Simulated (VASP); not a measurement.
# Si4N (I4/mmm) in VASP: a series of runs

Si4N is run at these levels: PBE; tasks: single point.

Program: VASP 6.6.1. These are calculated values, not measurements. Logs are shortened: lines on timing, memory, paths and dates and some standing lists are left out, and cuts for length are marked.

## Step 1: The cell of the first run

The structure is tetragonal, space group I4/mmm (No. 139). The conventional cell has a = 4.106 Å, b = 4.106 Å, c = 10.251 Å, α = 90.00°, β = 90.00°, γ = 90.00°. Within 3.4 Å of Si (site symmetry -4m2) lie 8 Si at 2.54 to 2.90 Å and 4 N at 3.28 Å. Si (site symmetry 4mm) has 5 Si at 2.14 to 2.54 Å within 2.8 Å. N (site symmetry 4/mmm) has 18 Si at 3.09 to 4.06 Å and 4 N at 4.11 Å within 4.2 Å.

The cell was generated, and may not be a known phase.

## Step 2: Single point, PBE

Input file INCAR:

```
SYSTEM = Si4N
PREC     = Accurate       ! precision mode
ENCUT    = 600            ! plane-wave cutoff, eV
EDIFF    = 1E-6           ! SCF threshold, eV
ISMEAR   = 0              ! smearing method
SIGMA    = 0.1            ! smearing width, eV
LREAL    = .FALSE.        ! projectors in reciprocal space
LASPH    = .TRUE.         ! aspherical terms in the spheres
NELM     = 120            ! most SCF steps
ALGO     = Normal         ! electronic algorithm
ISIF     = 2              ! what is computed and relaxed
LWAVE    = .FALSE.        ! write WAVECAR
LCHARG   = .FALSE.        ! write CHGCAR
GGA      = PE             ! functional
NBANDS   = 18             ! bands
GGA_COMPAT= .FALSE.
```

Input file KPOINTS:

```
Automatic mesh
0
G
  6 6 6
  0 0 0
```

Input file POSCAR:

```
Si4N
1.0
   -2.0531494300      2.0531494300      5.1254185500
    2.0531494300     -2.0531494300      5.1254185500
    2.0531494300      2.0531494300     -5.1254185500
Si N
4 1
Direct
    0.7500000000      0.2500000000      0.5000000000
    0.2500000000      0.7500000000      0.5000000000
    0.3957200100      0.3957200100      0.0000000000
    0.6042799900      0.6042799900      0.0000000000
    0.0000000000      0.0000000000      0.0000000000
```

Potentials or basis: VASP PAW PBE potentials, release 64 (Si, N).

Launch:

```
$ cat potpaw_PBE.64/Si/POTCAR potpaw_PBE.64/N/POTCAR > POTCAR
$ mpirun -np 1 vasp_std > vasp.out
```

OUTCAR:

```text
SYSTEM = Si4N
   PREC = Accurate
   ENCUT = 600
   EDIFF = 1E-6
   ISMEAR = 0
   LREAL = .FALSE.
   LASPH = .TRUE.
   NELM = 120
   ISIF = 2
   GGA = PE

 ion  position               nearest neighbor table
   1  0.750  0.250  0.500-   4 2.54   3 2.54   3 2.54   4 2.54   2 2.90   2 2.90   2 2.90   2 2.90

   2  0.250  0.750  0.500-   4 2.54   3 2.54   3 2.54   4 2.54   1 2.90   1 2.90   1 2.90   1 2.90

   3  0.396  0.396  0.000-   4 2.14   2 2.54   1 2.54   2 2.54   1 2.54
   4  0.604  0.604  0.000-   3 2.14   1 2.54   2 2.54   1 2.54   2 2.54
   5  0.000  0.000  0.000-

  LATTYP: Found a body centered tetragonal cell.
 ALAT       =     4.1062988600
 C/A-ratio  =     2.4963689808

  Lattice vectors:

 A1 = (  -2.0531494300,   2.0531494300,   5.1254185500)
 A2 = (   2.0531494300,  -2.0531494300,   5.1254185500)
 A3 = (   2.0531494300,   2.0531494300,  -5.1254185500)

Analysis of symmetry for initial positions (statically):
=====================================================================
 Subroutine PRICEL returns:
 Original cell was already a primitive cell.

 Routine SETGRP: Setting up the symmetry group for a
 body centered tetragonal supercell.

 Subroutine GETGRP returns: Found 16 space group operations
 (whereof 16 operations were pure point group operations)
 out of a pool of 16 trial point group operations.

The static configuration has the point symmetry D_4h.

Analysis of symmetry for dynamics (positions and initial velocities):
=====================================================================
 Subroutine PRICEL returns:
 Original cell was already a primitive cell.

 Routine SETGRP: Setting up the symmetry group for a
 body centered tetragonal supercell.

 Subroutine GETGRP returns: Found 16 space group operations
 (whereof 16 operations were pure point group operations)
 out of a pool of 16 trial point group operations.

The dynamic configuration has the point symmetry D_4h.

 Subroutine INISYM returns: Found 16 space group operations
 (whereof 16 operations are pure point group operations),
 and found     1 'primitive' translations

----------------------------------------------------------------------------------------

                                     Primitive cell

  volume of cell :      86.4232

  direct lattice vectors                    reciprocal lattice vectors
    -2.053149430  2.053149430  5.125418550     0.000000000  0.243528305  0.097553009
     2.053149430 -2.053149430  5.125418550     0.243528305  0.000000000  0.097553009
     2.053149430  2.053149430 -5.125418550     0.243528305  0.243528305  0.000000000

  length of vectors
     5.890735139  5.890735139  5.890735139     0.262340665  0.262340665  0.344401031

  position of ions in fractional coordinates (direct lattice)
     0.750000000  0.250000000  0.500000000
     0.250000000  0.750000000  0.500000000
     0.395720010  0.395720010  0.000000000
     0.604279990  0.604279990  0.000000000
     0.000000000  0.000000000  0.000000000

  ion indices of the primitive-cell ions
   primitive index   ion index
                 1           1
                 2           2
                 3           3
                 4           4
                 5           5

----------------------------------------------------------------------------------------

 KPOINTS: Automatic mesh

Automatic generation of k-mesh.
 Grid dimensions read from file:
 generate k-points for:    6    6    6

 Generating k-lattice:

  Cartesian coordinates                     Fractional coordinates (reciprocal lattice)
     0.000000000  0.040588051  0.016258835     0.166666667 -0.000000000  0.000000000
     0.040588051  0.000000000  0.016258835    -0.000000000  0.166666667  0.000000000
     0.040588051  0.040588051  0.000000000     0.000000000  0.000000000  0.166666667

  Length of vectors
     0.043723444  0.043723444  0.057400172

  Shift w.r.t. Gamma in fractional coordinates (k-lattice)
     0.000000000  0.000000000  0.000000000

 Subroutine IBZKPT returns following result:
 ===========================================

 Found     30 irreducible k-points:

 Following reciprocal coordinates:
            Coordinates               Weight
  0.000000  0.000000  0.000000      1.000000
  0.166667 -0.000000  0.000000      8.000000
  0.333333  0.000000 -0.000000      8.000000
  0.500000 -0.000000  0.000000      4.000000
  0.166667  0.166667  0.000000      8.000000
  0.333333  0.166667  0.000000     16.000000
[... 16 lines left out ...]
 -0.333333 -0.333333  0.166667      8.000000
 -0.166667 -0.333333  0.166667      8.000000
 [... further k-points ...]
   k-points           NKPTS =     30   k-points in BZ     NKDIM =     30   number of bands    NBANDS=     18
   number of dos      NEDOS =    301   number of ions     NIONS =      5
   total plane-waves  NPLWV = 110592
   dimension x,y,z NGX =    48 NGY =   48 NGZ =   48
   dimension x,y,z NGXF=    96 NGYF=   96 NGZF=   96
   ions per type =               4   1
   NGX,Y,Z   is equivalent  to a cutoff of  13.55, 13.55, 13.55 a.u.
   NGXF,Y,Z  is equivalent  to a cutoff of  27.09, 27.09, 27.09 a.u.
 SYSTEM =  Si4N
   PREC   = accura    normal or accurate (medium, high low for compatibility)
   ISTART =      0    job   : 0-new  1-cont  2-samecut
   ICHARG =      2    charge: 1-file 2-atom 10-const
   ISPIN  =      1    spin polarized calculation?
   LNONCOLLINEAR =      F non collinear calculations
   LSORBIT =      F    spin-orbit coupling
   LASPH  =      T    aspherical Exc in radial PAW
   ENCUT  =  600.0 eV  44.10 Ry    6.64 a.u.  11.77 11.77 11.77*2*pi/ulx,y,z
   NELM   =    120;   NELMIN=  2; NELMDL= -5     # of ELM steps
   EDIFF  = 0.1E-05   stopping-criterion for ELM
   LREAL  =      F    real-space projection
   EDIFFG = 0.1E-04   stopping-criterion for IOM
   NSW    =      0    number of steps for IOM
   IBRION =     -1    ionic relax: 0-MD 1-quasi-New 2-CG
   NFREE  =      0    steps in history (QN), initial steepest desc. (CG)
   ISIF   =      2    stress and relaxation
   ISYM   =      2    0-nonsym 1-usesym 2-fastsym
   POTIM  = 0.5000    time-step for ionic-motion
   TEBEG  =    0.0;   TEEND  =   0.0 temperature during run
   PSTRESS=    0.0 pullay stress
   NELECT =      21.0000    total number of electrons
   NUPDOWN=      -1.0000    fix difference up-down
   EMIN   =  10.00;   EMAX   =-10.00  energy-range for DOS
   EFERMI =   0.00;   METHOD = LEGACY
   ISMEAR =     0;   SIGMA  =   0.10  broadening in eV -4-tet -1-fermi 0-gaus
   EFERMI_NEDOS =   21; number of points for ismear=-14 and -15
   IALGO  =     38    algorithm
   IMIX   =      4    mixing-type and parameters
     AMIX     =   0.40;   BMIX     =  1.00
     AMIX_MAG =   1.60;   BMIX_MAG =  1.00
  volume/ion in A,a.u.               =      17.28       116.64
  Fermi-wavevector in a.u.,A,eV,Ry     =   1.021577  1.930501 14.199307  1.043620
  Thomas-Fermi vector in A             =   2.155209
   LORBIT       =      0    0 simple, 1 ext, 2 COOP (PROOUT), +10 PAW based schemes
   GGA     = PE    functional components
   LHFCALC =     F    Hartree Fock is set to
   AEXX    =    0.0000 exact exchange contribution
   IVDW    =     0    specifies the selected vdW correction
   LEPSILON=     F    determine dielectric tensor
   LRPA    =     F    only Hartree local field effects (RPA)
 non-spin polarized calculation
 Gauss-broadening in eV      SIGMA  =   0.10
  energy-cutoff  :      600.00
  volume of cell :       86.42
 maximum number of plane-waves:      2913
   NGX = 23   NGY = 23   NGZ = 23

 number of electron      21.0000000 magnetization

 Free energy of the ion-electron system (eV)
  ---------------------------------------------------
  ext. energy  EPLUGINS =         0.00000000
  ---------------------------------------------------
  free energy    TOTEN  =       -23.40661131 eV

  energy without entropy =      -23.39339111  energy(sigma->0) =      -23.40000121

 E-fermi :   5.7984     XC(G=0):  -9.9624

 val. band max:        5.7584168357   @ k =  -0.1667  -0.3333   0.1667
 cond. band min:       5.8038964121   @ k =  -0.3333   0.3333   0.1667
 fundamental gap:      0.0454795765
 Fermi energy:         5.7983627998

 k-point     1 :       0.0000    0.0000    0.0000
  band No.  band energies     occupation
      1      -7.3315      2.00000
      2      -5.0436      2.00000
      3      -1.4314      2.00000
      4      -1.0739      2.00000
      5       1.8515      2.00000
      6       2.0848      2.00000
[... 10 lines left out ...]
     17      11.1511      0.00000
     18      11.2146      0.00000

 k-point     2 :       0.1667   -0.0000    0.0000
  band No.  band energies     occupation
      1      -7.1186      2.00000
      2      -5.0549      2.00000
      3      -1.9941      2.00000
      4      -0.6741      2.00000
      5       0.2360      2.00000
      6       2.2336      2.00000
[... 10 lines left out ...]
     17      10.8472      0.00000
     18      11.6929      0.00000

 k-point     3 :       0.3333    0.0000   -0.0000
  band No.  band energies     occupation
      1      -6.5553      2.00000
      2      -5.0412      2.00000
      3      -3.0911      2.00000
      4      -1.3132      2.00000
      5       0.5838      2.00000
      6       2.7030      2.00000
[... 10 lines left out ...]
     17      10.7519      0.00000
     18      11.0395      0.00000

 k-point     4 :       0.5000   -0.0000    0.0000
  band No.  band energies     occupation
      1      -6.1273      2.00000
      2      -4.9434      2.00000
      3      -3.9160      2.00000
      4      -1.5947      2.00000
      5       1.0807      2.00000
      6       2.9704      2.00000
[... 10 lines left out ...]
     17      11.0566      0.00000
     18      11.3135      0.00000

 k-point     5 :       0.1667    0.1667    0.0000
  band No.  band energies     occupation
      1      -6.8636      2.00000
      2      -5.0893      2.00000
      3      -2.5223      2.00000
      4      -0.3893      2.00000
      5       0.0318      2.00000
      6       1.5581      2.00000
[... 10 lines left out ...]
     17      10.5523      0.00000
     18      11.3540      0.00000

 k-point     6 :       0.3333    0.1667    0.0000
  band No.  band energies     occupation
      1      -6.3360      2.00000
      2      -4.9627      2.00000
      3      -3.2900      2.00000
      4      -1.3285      2.00000
      5       0.4885      2.00000
      6       1.8743      2.00000
[... 307 lines left out ...]
 k-point    21 :      -0.3333    0.5000    0.1667
  band No.  band energies     occupation
      1      -6.1508      2.00000
      2      -4.9590      2.00000
      3      -3.9013      2.00000
      4      -1.3424      2.00000
      5       1.1586      2.00000
      6       2.0980      2.00000
[... 10 lines left out ...]
     17      10.1316      0.00000
     18      10.5233      0.00000

 k-point    22 :      -0.1667    0.5000    0.1667
  band No.  band energies     occupation
      1      -6.3292      2.00000
      2      -5.1263      2.00000
      3      -3.8008      2.00000
      4      -1.1488      2.00000
      5       1.5719      2.00000
      6       2.4399      2.00000
[... 10 lines left out ...]
     17       9.8837      0.00000
     18      10.1592      0.00000

 k-point    23 :      -0.3333   -0.3333    0.1667
  band No.  band energies     occupation
      1      -6.5711      2.00000
      2      -5.3689      2.00000
      3      -3.2859      2.00000
      4      -0.5444      2.00000
      5       1.0796      2.00000
      6       2.1200      2.00000
[... 10 lines left out ...]
     17       9.4271      0.00000
     18      10.5045      0.00000

 k-point    24 :      -0.1667   -0.3333    0.1667
  band No.  band energies     occupation
      1      -6.8962      2.00000
      2      -5.3021      2.00000
      3      -2.9319      2.00000
      4      -0.0449      2.00000
      5       1.0837      2.00000
      6       1.9566      2.00000
[... 10 lines left out ...]
     17      10.0698      0.00000
     18      10.6214      0.00000

 [... further k-points ...]

------------------------ aborting loop because EDIFF is reached ----------------------------------------

  FORCE on cell =-STRESS in cart. coord.  units (eV):
  Direction    XX          YY          ZZ          XY          YZ          ZX
  --------------------------------------------------------------------------------------
  -------------------------------------------------------------------------------------
  Total       -5.6643980     -5.6643980     -2.5157093      0.0000000     -0.0000000      0.0000000
  in kB     -105.0107829   -105.0107829    -46.6380728      0.0000000     -0.0000000      0.0000000
  external PRESSURE =     -85.5532129 kB  Pullay stress =       0.0000000 kB

 VOLUME and BASIS-vectors are now :
 -----------------------------------------------------------------------------
  energy-cutoff  :      600.00
  volume of cell :       86.42
      direct lattice vectors                 reciprocal lattice vectors
    -2.053149430  2.053149430  5.125418550     0.000000000  0.243528305  0.097553009
     2.053149430 -2.053149430  5.125418550     0.243528305  0.000000000  0.097553009
     2.053149430  2.053149430 -5.125418550     0.243528305  0.243528305  0.000000000

 POSITION                                       TOTAL-FORCE (eV/Angst)
 -----------------------------------------------------------------------------------
     -0.00000      2.05315      2.56271        -0.000000     -0.000000     -0.000000
      2.05315     -0.00000      2.56271        -0.000000     -0.000000      0.000000
      0.00000      0.00000      4.05646         0.000000      0.000000     -3.160763
      0.00000      0.00000      6.19438         0.000000      0.000000      3.160763
      0.00000      0.00000      0.00000        -0.000000     -0.000000      0.000000
 -----------------------------------------------------------------------------------
    total drift:                                0.000000     -0.000000      0.000000

  FREE ENERGIE OF THE ION-ELECTRON SYSTEM (eV)
  ---------------------------------------------------
  free  energy   TOTEN  =       -23.4066113121 eV

  energy  without entropy=      -23.3933911119  energy(sigma->0) =      -23.40000121
```

Wall time 81 s (1 thread of Intel Xeon 8481C, shared host); peak memory 0.31 GiB.

What came out:

```yaml
Free_energy: -23.4066 eV
Pressure: -8.6 GPa
Largest_force: 3.161 eV/Å
Band_gap_on_the_k_mesh: zero (an odd number of electrons rules out a gap without spin polarisation)
```

Forces in eV/Å, atoms in the order of the input:
```
Si   0.000  0.000  0.000
Si   0.000  0.000  0.000
Si   0.000  0.000 -3.161
Si   0.000  0.000  3.161
N    0.000  0.000  0.000
```

Caveat: the stress differs along the axes, from -11 to -5 GPa; an odd number of electrons without spin polarisation forces a metal; a magnetic or distorted state may lie lower.

## Step 3: Single point, PBE, collinear spin, ferromagnetic start

Input file INCAR:

```
SYSTEM = Si4N
ALGO = Normal ; EDIFF = 1E-6
ENCUT = 600 ; GGA = PE
GGA_COMPAT = .FALSE. ; ISIF = 2
ISMEAR = 0 ; ISPIN = 2
LASPH = .TRUE. ; LCHARG = .FALSE.
LORBIT = 11 ; LREAL = .FALSE.
LWAVE = .FALSE. ; MAGMOM = 0 0 0 0 1
NBANDS = 22 ; NELM = 200
PREC = Accurate ; SIGMA = 0.1
```

Input file KPOINTS:

```
k-points
0
G
  6 6 6
  0 0 0
```

POSCAR is that of step 2.

Potentials or basis: VASP PAW PBE potentials, release 64 (Si, N).

Launch:

```
$ cat potpaw_PBE.64/Si/POTCAR potpaw_PBE.64/N/POTCAR > POTCAR
$ mpirun -np 1 vasp_std > vasp.out
```

OUTCAR:

```text
SYSTEM = Si4N
   EDIFF = 1E-6
   ENCUT = 600
   GGA = PE
   ISIF = 2
   ISMEAR = 0
   ISPIN = 2
   LASPH = .TRUE.
   LORBIT = 11
   LREAL = .FALSE.
   NELM = 200
   PREC = Accurate

 ion  position               nearest neighbor table
   1  0.750  0.250  0.500-   4 2.54   3 2.54   3 2.54   4 2.54   2 2.90   2 2.90   2 2.90   2 2.90

   2  0.250  0.750  0.500-   4 2.54   3 2.54   3 2.54   4 2.54   1 2.90   1 2.90   1 2.90   1 2.90

   3  0.396  0.396  0.000-   4 2.14   2 2.54   1 2.54   2 2.54   1 2.54
   4  0.604  0.604  0.000-   3 2.14   1 2.54   2 2.54   1 2.54   2 2.54
   5  0.000  0.000  0.000-

  LATTYP: Found a body centered tetragonal cell.
 ALAT       =     4.1062988600
[... 1435 lines left out ...]

 POSITION                                       TOTAL-FORCE (eV/Angst)
 -----------------------------------------------------------------------------------
     -0.00000      2.05315      2.56271         0.000000      0.000000     -0.000000
      2.05315     -0.00000      2.56271         0.000000      0.000000      0.000000
      0.00000      0.00000      4.05646         0.000000      0.000000     -3.631909
      0.00000      0.00000      6.19438        -0.000000     -0.000000      3.631909
      0.00000      0.00000      0.00000         0.000000      0.000000     -0.000000
 -----------------------------------------------------------------------------------
    total drift:                                0.000000     -0.000000      0.000000

  FREE ENERGIE OF THE ION-ELECTRON SYSTEM (eV)
  ---------------------------------------------------
  free  energy   TOTEN  =       -23.5271406873 eV

  energy  without entropy=      -23.5155805089  energy(sigma->0) =      -23.52136060

 total charge

# of ion       s       p       d       tot
------------------------------------------
    1        0.837   0.706   0.000   1.543
    2        0.837   0.706   0.000   1.543
    3        0.777   0.840   0.000   1.617
    4        0.777   0.840   0.000   1.617
    5        1.342   1.988   0.000   3.330
--------------------------------------------------
tot          4.571   5.079   0.000   9.650

 magnetization (x)

# of ion       s       p       d       tot
------------------------------------------
    1       -0.009   0.013   0.000   0.003
    2       -0.009   0.013   0.000   0.003
    3       -0.008   0.002   0.000  -0.006
    4       -0.008   0.002   0.000  -0.006
    5        0.026   1.087   0.000   1.113
--------------------------------------------------
tot         -0.008   1.116   0.000   1.107
```

stdout:

```text
POSCAR found type information on POSCAR SiN
 POSCAR found :  2 types and       5 ions
 scaLAPACK will be used
 LDA part: xc-table for (Slater+PW92), standard interpolation
 POSCAR, INCAR and KPOINTS ok, starting setup
 FFT: planning ... GRIDC
 FFT: planning ... GRID_SOFT
 FFT: planning ... GRID
 WAVECAR not read
 entering main loop
```

Run time: 4.2 min. Hardware: 1 thread of Intel Xeon 8481C, shared host; peak memory 0.43 GiB.

What came out:

```
Free energy                                           : -23.5271 eV
Pressure                                              : -5.9 GPa
Largest force                                         : 3.632 eV/Å
Net moment                                            : 1.51 μB per cell
Site moments                                          : Si +0.00, -0.01 (each value once); N +1.11 μB
Valence electrons inside the program's atomic spheres : Si 1.54, 1.62 (each value once); N 3.33
```

Forces in eV/Å, atoms in the order of the input:
```
Si   0.000  0.000  0.000
Si   0.000  0.000  0.000
Si   0.000  0.000 -3.632
Si   0.000  0.000  3.632
N    0.000  0.000  0.000
```

Caveat: the stress differs along the axes, from -8 to -2 GPa; forces of over 1 eV/Å act on the atoms, so gaps and moduli don't describe the material at rest.

The gap in the log of VASP goes by the Fermi energy; the results here count the filled bands.